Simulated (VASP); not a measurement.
# Mg3Si (Pmm2) in VASP: single point with LDA

Aim: the single point of Mg3Si with LDA.

Program: VASP 6.6.1. These are calculated values, not measurements. Logs are shortened: lines on timing, memory, paths and dates and some standing lists are left out, and cuts for length are marked.

### 1 The cell of the first run

It takes space group Pmm2 (No. 25, orthorhombic). The conventional cell has a = 3.127 Å, b = 4.935 Å, c = 5.196 Å, α = 90.00°, β = 90.00°, γ = 90.00°. Within 4.0 Å of Mg (site symmetry mm2) lie 4 Si at 3.02 to 3.05 Å and 8 Mg at 3.04 to 3.13 Å. Mg (site symmetry mm2) has 8 Mg at 2.97 to 3.13 Å and 4 Si at 3.04 Å within 3.9 Å. Mg (site symmetry mm2) has 10 Mg at 2.97 to 3.13 Å and 2 Si at 2.98 Å within 3.9 Å. Within 3.9 Å of Si (site symmetry mm2) lie 10 Mg at 2.98 to 3.05 Å and 2 Si at 3.13 Å.

### 2 Single point, LDA

The input, INCAR:

```
PREC = Accurate ; ENCUT = 600
EDIFF = 1E-6 ; ISMEAR = 1
SIGMA = 0.1 ; LREAL = False
LASPH = True ; NELM = 120
ALGO = Normal ; ISIF = 2
LWAVE = False ; LCHARG = False
NBANDS = 13 ; GGA_COMPAT = False
```

The input, KPOINTS:

```
regular mesh
0
Gamma
  7 5 5
```

The input, POSCAR:

```
Mg3Si
1.0
    3.1272510000      0.0000000000      0.0000000000
    0.0000000000      4.9351920000      0.0000000000
    0.0000000000      0.0000000000      5.1963370000
Mg Si
3 1
Direct
    0.0000000000      0.0000000000      0.6677750000
    0.0000000000      0.5000000000      0.3264760000
    0.5000000000      0.5000000000      0.8413820000
    0.5000000000      0.0000000000      0.1643670000
```

Potentials or basis: VASP PAW LDA potentials, release 64 (Mg, Si).

Launch:

```bash
$ cat potpaw_LDA.64/Mg/POTCAR potpaw_LDA.64/Si/POTCAR > POTCAR
$ mpirun -np 1 vasp_std > vasp.out
```

OUTCAR:

```text
PREC = Accurate
   ENCUT = 600
   EDIFF = 1E-6
   ISMEAR = 1
   LREAL = False
   LASPH = True
   NELM = 120
   ISIF = 2

 ion  position               nearest neighbor table
   1  0.000  0.000  0.668-   4 3.02   4 3.02   2 3.04   2 3.04   4 3.05   4 3.05   3 3.06   3 3.06
                             3 3.06   3 3.06
   2  0.000  0.500  0.326-   3 2.97   3 2.97   1 3.04   1 3.04   4 3.04   4 3.04   4 3.04   4 3.04
                             3 3.10   3 3.10
   3  0.500  0.500  0.841-   2 2.97   2 2.97   4 2.98   4 2.98   1 3.06   1 3.06   1 3.06   1 3.06
                             2 3.10   2 3.10
   4  0.500  0.000  0.164-   3 2.98   3 2.98   1 3.02   1 3.02   2 3.04   2 3.04   2 3.04   2 3.04
                             1 3.05   1 3.05

  LATTYP: Found a simple orthorhombic cell.
 ALAT       =     3.1272510000
 B/A-ratio  =     1.5781246852
 C/A-ratio  =     1.6616309340

  Lattice vectors:

 A1 = (   3.1272510000,   0.0000000000,   0.0000000000)
 A2 = (   0.0000000000,   4.9351920000,   0.0000000000)
 A3 = (   0.0000000000,   0.0000000000,   5.1963370000)

Analysis of symmetry for initial positions (statically):
=====================================================================
 Subroutine PRICEL returns:
 Original cell was already a primitive cell.

 Routine SETGRP: Setting up the symmetry group for a
 simple orthorhombic supercell.

 Subroutine GETGRP returns: Found  4 space group operations
 (whereof  4 operations were pure point group operations)
 out of a pool of  8 trial point group operations.

The static configuration has the point symmetry C_2v.

Analysis of symmetry for dynamics (positions and initial velocities):
=====================================================================
 Subroutine PRICEL returns:
 Original cell was already a primitive cell.

 Routine SETGRP: Setting up the symmetry group for a
 simple orthorhombic supercell.

 Subroutine GETGRP returns: Found  4 space group operations
 (whereof  4 operations were pure point group operations)
 out of a pool of  8 trial point group operations.

The dynamic configuration has the point symmetry C_2v.

 Subroutine INISYM returns: Found  4 space group operations
 (whereof  4 operations are pure point group operations),
 and found     1 'primitive' translations

----------------------------------------------------------------------------------------

                                     Primitive cell

[... 101 lines left out ...]
   ISYM   =      2    0-nonsym 1-usesym 2-fastsym
   POTIM  = 0.5000    time-step for ionic-motion
   TEBEG  =    0.0;   TEEND  =   0.0 temperature during run
   PSTRESS=    0.0 pullay stress
   NELECT =      10.0000    total number of electrons
   NUPDOWN=      -1.0000    fix difference up-down
   EMIN   =  10.00;   EMAX   =-10.00  energy-range for DOS
   EFERMI =   0.00;   METHOD = LEGACY
   ISMEAR =     1;   SIGMA  =   0.10  broadening in eV -4-tet -1-fermi 0-gaus
   EFERMI_NEDOS =   21; number of points for ismear=-14 and -15
   IALGO  =     38    algorithm
   IMIX   =      4    mixing-type and parameters
     AMIX     =   0.40;   BMIX     =  1.00
     AMIX_MAG =   1.60;   BMIX_MAG =  1.00
  volume/ion in A,a.u.               =      20.05       135.30
  Fermi-wavevector in a.u.,A,eV,Ry     =   0.817875  1.545559  9.101197  0.668919
  Thomas-Fermi vector in A             =   1.928401
   LORBIT       =      0    0 simple, 1 ext, 2 COOP (PROOUT), +10 PAW based schemes
   GGA     = CA    functional components
   LHFCALC =     F    Hartree Fock is set to
   AEXX    =    0.0000 exact exchange contribution
   IVDW    =     0    specifies the selected vdW correction
   LEPSILON=     F    determine dielectric tensor
   LRPA    =     F    only Hartree local field effects (RPA)
 non-spin polarized calculation
 Methfessel and Paxton  Order N= 1 SIGMA  =   0.10
  energy-cutoff  :      600.00
  volume of cell :       80.20
 maximum number of plane-waves:      2695
 NGX is ok and might be reduce to    28
   NGX = 13   NGY = 19   NGZ = 21

 number of electron      10.0000000 magnetization

 Free energy of the ion-electron system (eV)
  ---------------------------------------------------
  ext. energy  EPLUGINS =         0.00000000
  ---------------------------------------------------
  free energy    TOTEN  =       -11.18528065 eV

  energy without entropy =      -11.18518294  energy(sigma->0) =      -11.18524808

 E-fermi :   3.9830     XC(G=0):  -9.3261

 val. band max:        3.9401173177   @ k =   0.4286   0.4000   0.4000
 cond. band min:       4.0184533525   @ k =   0.4286   0.2000   0.0000
 fundamental gap:      0.0783360349
 Fermi energy:         3.9829854741

 k-point     1 :       0.0000    0.0000    0.0000
  band No.  band energies     occupation
      1      -5.4388      2.00000
      2      -0.0259      2.00000
      3       0.6575      2.00000
      4       0.9601      2.00000
      5       2.2095      2.00000
      6       5.9430     -0.00000
      7       6.6153      0.00000
      8       7.0233      0.00000
      9       7.3261      0.00000
     10       7.9171      0.00000
     11      10.6616      0.00000
     12      13.2424      0.00000
     13      14.2174      0.00000
[... 354 lines left out ...]
  band No.  band energies     occupation
      1      -2.4980      2.00000
      2       0.4568      2.00000
      3       0.7063      2.00000
      4       2.1677      2.00000
      5       2.6672      2.00000
      6       4.2006     -0.00869
      7       4.9033     -0.00000
      8       5.9801     -0.00000
      9       6.3048      0.00000
     10       8.1988      0.00000
     11       8.6612      0.00000
     12       9.1876      0.00000
     13      10.4459      0.00000

 [... further k-points ...]
[... 5 lines left out ...]
  --------------------------------------------------------------------------------------
  -------------------------------------------------------------------------------------
  Total       -1.1150087     -2.8418071     -1.1088197      0.0000000      0.0000000      0.0000000
  in kB      -22.2753607    -56.7728998    -22.1517172      0.0000000      0.0000000      0.0000000
  external PRESSURE =     -33.7333259 kB  Pullay stress =       0.0000000 kB

 VOLUME and BASIS-vectors are now :
 -----------------------------------------------------------------------------
  energy-cutoff  :      600.00
  volume of cell :       80.20
      direct lattice vectors                 reciprocal lattice vectors
     3.127251000  0.000000000  0.000000000     0.319769664  0.000000000  0.000000000
     0.000000000  4.935192000  0.000000000     0.000000000  0.202626362  0.000000000
     0.000000000  0.000000000  5.196337000     0.000000000  0.000000000  0.192443254

 POSITION                                       TOTAL-FORCE (eV/Angst)
 -----------------------------------------------------------------------------------
      0.00000      0.00000      3.46998         0.000000      0.000000      0.020178
      0.00000      2.46760      1.69648         0.000000      0.000000      0.054585
      1.56363      2.46760      4.37210         0.000000      0.000000     -0.076843
      1.56363      0.00000      0.85411         0.000000      0.000000      0.002079
 -----------------------------------------------------------------------------------
    total drift:                               -0.000000     -0.000000      0.000306

  FREE ENERGIE OF THE ION-ELECTRON SYSTEM (eV)
  ---------------------------------------------------
  free  energy   TOTEN  =       -11.1852806486 eV

  energy  without entropy=      -11.1851829399  energy(sigma->0) =      -11.18524808
```

OSZICAR:

```text
N       E                     dE             d eps       ncg     rms          rms(c)
DAV:   1     0.734580030680E+01    0.73458E+01   -0.35771E+03   936   0.651E+02
DAV:   2    -0.106699029865E+02   -0.18016E+02   -0.16902E+02  1155   0.784E+01
DAV:   3    -0.114385823955E+02   -0.76868E+00   -0.75749E+00  1206   0.131E+01
DAV:   4    -0.114442783333E+02   -0.56959E-02   -0.56931E-02  1096   0.145E+00
DAV:   5    -0.114443436312E+02   -0.65298E-04   -0.65297E-04  1221   0.156E-01    0.252E+00
DAV:   6    -0.112270089434E+02    0.21733E+00   -0.43603E-01  1116   0.223E+00    0.135E+00
DAV:   7    -0.111936671524E+02    0.33342E-01   -0.98255E-02  1201   0.115E+00    0.601E-01
DAV:   8    -0.111855915280E+02    0.80756E-02   -0.11981E-02  1036   0.473E-01    0.935E-02
DAV:   9    -0.111852966110E+02    0.29492E-03   -0.16028E-03  1106   0.172E-01    0.782E-02
DAV:  10    -0.111852889276E+02    0.76834E-05   -0.89900E-05  1164   0.478E-02    0.167E-02
DAV:  11    -0.111852807985E+02    0.81292E-05   -0.11101E-05  1161   0.140E-02    0.223E-03
DAV:  12    -0.111852806486E+02    0.14988E-06   -0.82497E-07   621   0.434E-03
   1 F= -.11185281E+02 E0= -.11185248E+02  d E =-.977087E-04
```

It took 25 s on 1 thread of Intel Xeon (Emerald Rapids), shared host; peak memory 0.2 GiB.

Results:

```
Free energy            : -11.1853 eV
Pressure               : -3.4 GPa
Largest force          : 0.077 eV/Å
Band gap on the k mesh : zero (bands 5 and 6 overlap by 2.61 eV)
```

Forces on the atoms (eV/Å):
```
Mg   0.000  0.000  0.020
Mg   0.000  0.000  0.055
Mg   0.000  0.000 -0.077
Si   0.000  0.000  0.002
```

Levels at points of the mesh, in eV from the Fermi level:
| k point | band 2 | band 3 | band 4 | band 5 | band 6 | band 7 | band 8 | band 9 |
| --- | --- | --- | --- | --- | --- | --- | --- | --- |
| (0.00, 0.00, 0.00) | -4.01 | -3.33 | -3.02 | -1.77 | 1.96 | 2.63 | 3.04 | 3.34 |

Caveat: the cell stands under tension.

The gap in the log of VASP goes by the Fermi energy; the results here count the filled bands.